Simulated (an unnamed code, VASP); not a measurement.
# RbIn: VASP beside the unnamed code

Contents of INCAR:

```
ALGO = Normal
EDIFF = 1E-8
ENCUT = 520
GGA = PE
ISIF = 2
ISMEAR = -1
LASPH = T
LCHARG = F
LEFG = T
LREAL = F
LWAVE = F
NBANDS = 30
NELM = 60
PREC = Accurate
SIGMA = 0.05
```

The input KPOINTS:

```
k-points
0
Gamma
  7 7 7
```

The input POSCAR:

```
RbIn
1.0
    0.0000000000      4.2184947032      4.2184947032
    4.2184947032      0.0000000000      4.2184947032
    4.2184947032      4.2184947032      0.0000000000
Rb In
2 2
Direct
    0.1250000000      0.1250000000      0.1250000000
   -0.1250000000     -0.1250000000     -0.1250000000
    0.3750000000      0.3750000000      0.3750000000
   -0.3750000000     -0.3750000000     -0.3750000000
```

Input for the unnamed code:

```yaml
crystal:
  lattice:
    - [0.0, 4.2184947032, 4.2184947032]
    - [4.2184947032, 0.0, 4.2184947032]
    - [4.2184947032, 4.2184947032, 0.0]
  atoms:
    - { symbol: Rb, position: [0.125, 0.125, 0.125] }
    - { symbol: Rb, position: [-0.125, -0.125, -0.125] }
    - { symbol: In, position: [0.375, 0.375, 0.375] }
    - { symbol: In, position: [-0.375, -0.375, -0.375] }
kpoints:
  mp_grid: { grid: [7, 7, 7] }
scf:
  occupations: { method: fermi_dirac, width: 0.05 }
hamiltonian:
  xc: pbe
  pseudopotentials: { kind: all_electron, datasets: crystal }
output:
  forces: true
  stress: true
  eigenvalues: true
  efg: { contact_densities: true }
```

Alike in both runs: task electric field gradients; functional PBE; k mesh 7 × 7 × 7; occupations fermi-dirac, width 0.05 eV; no spin polarisation.

|  | VASP | unnamed code |
| --- | --- | --- |
| version | VASP 6.6.1 | unnamed code |
| potentials or method | VASP PAW PBE potentials, release 64 (Rb_sv, In_d), cutoff 520 eV | all-electron PAW with datasets made for the crystal, scalar-relativistic |

|  | VASP | unnamed code | unnamed code less VASP |
| --- | --- | --- | --- |
| pressure (GPa) | 0.0 | 0.0 | -0.01 |

The unnamed code ran all-electron here, and VASP with PAW potentials.

Time and hardware:

|  | VASP | unnamed code |
| --- | --- | --- |
| wall time | not given | 3.8 s |
| run on | 1 core | 1 thread |
| processor | Intel Xeon 6975P-C (Granite Rapids) | AMD EPYC 9R45 (Zen 5) |
| launch command | `mpirun -np 1 vasp_std > vasp.out` | `dft run input.yaml --threads 1 --pin off --max-ram 3072MiB --backend cpu --events-out ev --progress --plain --runs-dir out` |

Each run was timed once on a shared host, so it is rough. A run may also have computed things that aren't shown. The unnamed code was a development build.
